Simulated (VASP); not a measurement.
# W (Im-3m) in VASP: single point with r2SCAN

Aim: the single point of W with r2SCAN.

Program: VASP 6.6.1. These are calculated values, not measurements. Logs are shortened: lines on timing, memory, paths and dates and some standing lists are left out, and cuts for length are marked.

## Step 1: The cell of the first run

The structure is cubic, space group Im-3m (No. 229). Conventional cell: a = 3.165 Å, b = 3.165 Å, c = 3.165 Å, α = 90.00°, β = 90.00°, γ = 90.00°. W (site symmetry m-3m) has 14 W at 2.74 to 3.16 Å within 3.6 Å.

## Step 2: Single point, r2SCAN

The input, POSCAR:

```
W
1.0
   -1.5823450000      1.5823450000      1.5823450000
    1.5823450000     -1.5823450000      1.5823450000
    1.5823450000      1.5823450000     -1.5823450000
W
1
Direct
    0.0000000000      0.0000000000      0.0000000000
```

The input, INCAR.step1:

```
SYSTEM = W
PREC = Accurate
ENCUT = 550
ISMEAR = 1
SIGMA = 0.1
LREAL = .FALSE.
LASPH = .TRUE.
NELM = 120
NBANDS = 13
GGA = PE
ALGO = Normal
EDIFF = 1E-5
LWAVE = .TRUE.
LCHARG = .FALSE.
GGA_COMPAT = .FALSE.
```

The input, INCAR.step2:

```
SYSTEM = W
PREC = Accurate
ENCUT = 550
EDIFF = 1E-6
ISMEAR = 1
SIGMA = 0.1
LREAL = .FALSE.
LASPH = .TRUE.
NELM = 120
ALGO = Normal
ISIF = 2
LWAVE = .FALSE.
LCHARG = .FALSE.
METAGGA = R2SCAN
LMIXTAU = .TRUE.
NBANDS = 13
ISTART = 1
GGA_COMPAT = .FALSE.
```

The input, KPOINTS:

```
regular mesh
0
G
  14 14 14
  0 0 0
```

Potentials or basis: VASP PAW PBE potentials, release 64 (W_sv).

The run is started by

```console
$ cat potpaw_PBE.64/W_sv/POTCAR > POTCAR
$ cp INCAR.step1 INCAR
$ mpirun -np 1 vasp_std > vasp.out
$ cp INCAR.step2 INCAR
$ mpirun -np 1 vasp_std > vasp.out
```

OUTCAR:

```text
SYSTEM = W
   PREC = Accurate
   ENCUT = 550
   EDIFF = 1E-6
   ISMEAR = 1
   LREAL = .FALSE.
   LASPH = .TRUE.
   NELM = 120
   ISIF = 2
   METAGGA = R2SCAN
   ISTART = 1

 ion  position               nearest neighbor table
   1  0.000  0.000  0.000-

  LATTYP: Found a body centered cubic cell.
 ALAT       =     3.1646900000

  Lattice vectors:

 A1 = (  -1.5823450000,   1.5823450000,   1.5823450000)
 A2 = (   1.5823450000,  -1.5823450000,   1.5823450000)
 A3 = (   1.5823450000,   1.5823450000,  -1.5823450000)

Analysis of symmetry for initial positions (statically):
=====================================================================
 Subroutine PRICEL returns:
 Original cell was already a primitive cell.

 Routine SETGRP: Setting up the symmetry group for a
 body centered cubic supercell.

 Subroutine GETGRP returns: Found 48 space group operations
 (whereof 48 operations were pure point group operations)
 out of a pool of 48 trial point group operations.

The static configuration has the point symmetry O_h .

Analysis of symmetry for dynamics (positions and initial velocities):
=====================================================================
 Subroutine PRICEL returns:
 Original cell was already a primitive cell.

 Routine SETGRP: Setting up the symmetry group for a
 body centered cubic supercell.

 Subroutine GETGRP returns: Found 48 space group operations
 (whereof 48 operations were pure point group operations)
 out of a pool of 48 trial point group operations.

The dynamic configuration has the point symmetry O_h .

 Subroutine INISYM returns: Found 48 space group operations
 (whereof 48 operations are pure point group operations),
 and found     1 'primitive' translations

----------------------------------------------------------------------------------------

                                     Primitive cell

  volume of cell :      15.8476

  direct lattice vectors                    reciprocal lattice vectors
    -1.582345000  1.582345000  1.582345000     0.000000000  0.315986716  0.315986716
     1.582345000 -1.582345000  1.582345000     0.315986716  0.000000000  0.315986716
     1.582345000  1.582345000 -1.582345000     0.315986716  0.315986716  0.000000000

  length of vectors
     2.740701935  2.740701935  2.740701935     0.446872699  0.446872699  0.446872699

  position of ions in fractional coordinates (direct lattice)
     0.000000000  0.000000000  0.000000000

  ion indices of the primitive-cell ions
   primitive index   ion index
                 1           1

----------------------------------------------------------------------------------------

 KPOINTS: regular mesh

Automatic generation of k-mesh.
 Grid dimensions read from file:
 generate k-points for:   14   14   14

 Generating k-lattice:

  Cartesian coordinates                     Fractional coordinates (reciprocal lattice)
     0.000000000  0.022570480  0.022570480     0.071428571  0.000000000  0.000000000
     0.022570480  0.000000000  0.022570480     0.000000000  0.071428571  0.000000000
     0.022570480  0.022570480  0.000000000     0.000000000  0.000000000  0.071428571

  Length of vectors
     0.031919479  0.031919479  0.031919479

  Shift w.r.t. Gamma in fractional coordinates (k-lattice)
     0.000000000  0.000000000  0.000000000

 Subroutine IBZKPT returns following result:
 ===========================================

 Found    104 irreducible k-points:

 Following reciprocal coordinates:
            Coordinates               Weight
  0.000000  0.000000  0.000000      1.000000
  0.071429  0.000000  0.000000     12.000000
  0.142857  0.000000  0.000000     12.000000
  0.214286  0.000000  0.000000     12.000000
  0.285714  0.000000  0.000000     12.000000
  0.357143  0.000000  0.000000     12.000000
[... 16 lines left out ...]
  0.285714  0.285714  0.000000     24.000000
  0.357143  0.285714  0.000000     24.000000
 [... further k-points ...]
   k-points           NKPTS =    104   k-points in BZ     NKDIM =    104   number of bands    NBANDS=     13
   number of dos      NEDOS =    301   number of ions     NIONS =      1
   total plane-waves  NPLWV =  13824
   dimension x,y,z NGX =    24 NGY =   24 NGZ =   24
   dimension x,y,z NGXF=    48 NGYF=   48 NGZF=   48
   ions per type =               1
   NGX,Y,Z   is equivalent  to a cutoff of  14.56, 14.56, 14.56 a.u.
   NGXF,Y,Z  is equivalent  to a cutoff of  29.12, 29.12, 29.12 a.u.
 SYSTEM =  W
   PREC   = accura    normal or accurate (medium, high low for compatibility)
   ISTART =      1    job   : 0-new  1-cont  2-samecut
   ICHARG =      0    charge: 1-file 2-atom 10-const
   ISPIN  =      1    spin polarized calculation?
   LNONCOLLINEAR =      F non collinear calculations
   LSORBIT =      F    spin-orbit coupling
   LASPH  =      T    aspherical Exc in radial PAW
   ENCUT  =  550.0 eV  40.42 Ry    6.36 a.u.   5.24  5.24  5.24*2*pi/ulx,y,z
   NELM   =    120;   NELMIN=  2; NELMDL=  0     # of ELM steps
   EDIFF  = 0.1E-05   stopping-criterion for ELM
   LREAL  =      F    real-space projection
   EDIFFG = 0.1E-04   stopping-criterion for IOM
   NSW    =      0    number of steps for IOM
   IBRION =     -1    ionic relax: 0-MD 1-quasi-New 2-CG
   NFREE  =      0    steps in history (QN), initial steepest desc. (CG)
   ISIF   =      2    stress and relaxation
   ISYM   =      2    0-nonsym 1-usesym 2-fastsym
   POTIM  = 0.5000    time-step for ionic-motion
   TEBEG  =    0.0;   TEEND  =   0.0 temperature during run
   PSTRESS=    0.0 pullay stress
   NELECT =      14.0000    total number of electrons
   NUPDOWN=      -1.0000    fix difference up-down
   EMIN   =  10.00;   EMAX   =-10.00  energy-range for DOS
   EFERMI =   0.00;   METHOD = LEGACY
   ISMEAR =     1;   SIGMA  =   0.10  broadening in eV -4-tet -1-fermi 0-gaus
   EFERMI_NEDOS =   21; number of points for ismear=-14 and -15
   IALGO  =     38    algorithm
   IMIX   =      4    mixing-type and parameters
     AMIX     =   0.40;   BMIX     =  1.00
     AMIX_MAG =   1.60;   BMIX_MAG =  1.00
  volume/ion in A,a.u.               =      15.85       106.94
  Fermi-wavevector in a.u.,A,eV,Ry     =   1.570832  2.968442 33.572544  2.467512
  Thomas-Fermi vector in A             =   2.672506
   LORBIT       =      0    0 simple, 1 ext, 2 COOP (PROOUT), +10 PAW based schemes
   METAGGA = R2SCAN    functional components
   LHFCALC =     F    Hartree Fock is set to
   AEXX    =    0.0000 exact exchange contribution
   IVDW    =     0    specifies the selected vdW correction
   LEPSILON=     F    determine dielectric tensor
   LRPA    =     F    only Hartree local field effects (RPA)
 non-spin polarized calculation
 Methfessel and Paxton  Order N= 1 SIGMA  =   0.10
  energy-cutoff  :      550.00
  volume of cell :       15.85
 maximum number of plane-waves:       476
 NGX is ok and might be reduce to    24

 number of electron      14.0000002 magnetization

 Free energy of the ion-electron system (eV)
  ---------------------------------------------------
  ext. energy  EPLUGINS =         0.00000000
  ---------------------------------------------------
  free energy    TOTEN  =       -51.34418990 eV

  energy without entropy =      -51.34425612  energy(sigma->0) =      -51.34421197

 E-fermi :  11.3927     XC(G=0): -14.9652

 val. band max:       11.3725940352   @ k =  -0.4286   0.5000   0.2857
 cond. band min:      11.3947796943   @ k =   0.5000   0.5000   0.2857
 fundamental gap:      0.0221856591
 Fermi energy:        11.3927228620

 k-point     1 :       0.0000    0.0000    0.0000
  band No.  band energies     occupation
      1     -64.8396      2.00000
      2     -27.6966      2.00000
      3     -27.6966      2.00000
      4     -27.6966      2.00000
      5       1.1626      2.00000
      6      10.0043      2.00000
      7      10.0043      2.00000
      8      10.0043      2.00000
      9      13.8466      0.00000
     10      13.8467      0.00000
     11      26.5547      0.00000
     12      26.5547      0.00000
     13      26.5547      0.00000

 k-point     2 :       0.0714    0.0000    0.0000
  band No.  band energies     occupation
      1     -64.8322      2.00000
      2     -27.7702      2.00000
      3     -27.7194      2.00000
      4     -27.6970      2.00000
      5       1.4198      2.00000
      6       9.8466      2.00000
      7       9.9645      2.00000
      8      10.2523      2.00000
      9      13.5981      0.00000
     10      13.8463      0.00000
     11      26.7702      0.00000
     12      26.9932      0.00000
     13      27.1676      0.00000

 k-point     3 :       0.1429    0.0000    0.0000
  band No.  band energies     occupation
      1     -64.8114      2.00000
      2     -27.9730      2.00000
      3     -27.7827      2.00000
      4     -27.6980      2.00000
      5       2.1430      2.00000
      6       9.4324      2.00000
      7       9.7826      2.00000
      8      10.9820      2.00000
      9      13.1730     -0.00000
     10      13.8660      0.00000
     11      27.2183      0.00000
     12      28.2445      0.00000
     13      28.5247      0.00000

 k-point     4 :       0.2143    0.0000    0.0000
  band No.  band energies     occupation
      1     -64.7811      2.00000
      2     -28.2573      2.00000
      3     -27.8729      2.00000
      4     -27.6996      2.00000
      5       3.1670      2.00000
      6       8.8929      2.00000
      7       9.4538      2.00000
      8      12.1502     -0.00000
      9      13.0494     -0.00000
     10      13.9501      0.00000
     11      27.1904      0.00000
     12      29.1005      0.00000
     13      30.1584      0.00000

 k-point     5 :       0.2857    0.0000    0.0000
  band No.  band energies     occupation
      1     -64.7474      2.00000
      2     -28.5618      2.00000
      3     -27.9715      2.00000
      4     -27.7013      2.00000
      5       4.1486      2.00000
      6       8.3570      2.00000
      7       9.3624      2.00000
      8      13.2718     -0.00000
      9      13.6720      0.00000
     10      14.1284      0.00000
     11      26.1606      0.00000
     12      27.6430      0.00000
     13      32.5632      0.00000
[... 257 lines left out ...]
 k-point    22 :       0.3571    0.2143    0.0000
  band No.  band energies     occupation
      1     -64.6766      2.00000
      2     -28.8778      2.00000
      3     -28.3563      2.00000
      4     -27.8436      2.00000
      5       6.1103      2.00000
      6       7.8419      2.00000
      7       9.5254      2.00000
      8      13.5509      0.00000
      9      14.8913      0.00000
     10      19.9724      0.00000
     11      21.2830      0.00000
     12      25.1866      0.00000
     13      28.2784      0.00000

 k-point    23 :       0.2857    0.2857    0.0000
  band No.  band energies     occupation
      1     -64.6749      2.00000
      2     -28.8031      2.00000
      3     -28.4392      2.00000
      4     -27.8606      2.00000
      5       6.5120      2.00000
      6       7.9564      2.00000
      7       8.9528      2.00000
      8      13.7192      0.00000
      9      14.6338      0.00000
     10      20.4155      0.00000
     11      21.1558      0.00000
     12      25.1202      0.00000
     13      28.7794      0.00000

 k-point    24 :       0.3571    0.2857    0.0000
  band No.  band energies     occupation
      1     -64.6702      2.00000
      2     -28.7510      2.00000
      3     -28.5413      2.00000
      4     -27.8678      2.00000
      5       6.6182      2.00000
      6       8.1174      2.00000
      7       8.8397      2.00000
      8      13.9873      0.00000
      9      14.6032      0.00000
     10      20.2136      0.00000
     11      21.8593      0.00000
     12      24.0090      0.00000
     13      29.2644      0.00000

 [... further k-points ...]

------------------------ aborting loop because EDIFF is reached ----------------------------------------

  FORCE on cell =-STRESS in cart. coord.  units (eV):
  Direction    XX          YY          ZZ          XY          YZ          ZX
  --------------------------------------------------------------------------------------
  -------------------------------------------------------------------------------------
  Total        0.2903641      0.2903641      0.2903641      0.0000000      0.0000000      0.0000000
  in kB       29.3555299     29.3555299     29.3555299      0.0000000      0.0000000      0.0000000
  external PRESSURE =      29.3555299 kB  Pullay stress =       0.0000000 kB

 VOLUME and BASIS-vectors are now :
 -----------------------------------------------------------------------------
  energy-cutoff  :      550.00
  volume of cell :       15.85
      direct lattice vectors                 reciprocal lattice vectors
    -1.582345000  1.582345000  1.582345000     0.000000000  0.315986716  0.315986716
     1.582345000 -1.582345000  1.582345000     0.315986716  0.000000000  0.315986716
     1.582345000  1.582345000 -1.582345000     0.315986716  0.315986716  0.000000000

 POSITION                                       TOTAL-FORCE (eV/Angst)
 -----------------------------------------------------------------------------------
      0.00000      0.00000      0.00000        -0.000000      0.000000     -0.000000
 -----------------------------------------------------------------------------------
    total drift:                                0.000000      0.000000     -0.000000

  FREE ENERGIE OF THE ION-ELECTRON SYSTEM (eV)
  ---------------------------------------------------
  free  energy   TOTEN  =       -51.3441899006 eV

  energy  without entropy=      -51.3442561206  energy(sigma->0) =      -51.34421197
```

Run time: 52 s. Hardware: 1 thread of Intel Xeon 8481C, shared host; peak memory 0.16 GiB.

Results:

```yaml
Free_energy: -51.3442 eV
Pressure: 2.9 GPa
Band_gap_on_the_k_mesh: zero (bands 7 and 8 overlap by 6.62 eV)
```

Caveat: the PAW data sets were made with another functional, which shifts forces and pressure a little; spin-orbit coupling is left out, which moves the levels of the heavy elements.

The gap in the log of VASP goes by the Fermi energy; the results here count the filled bands.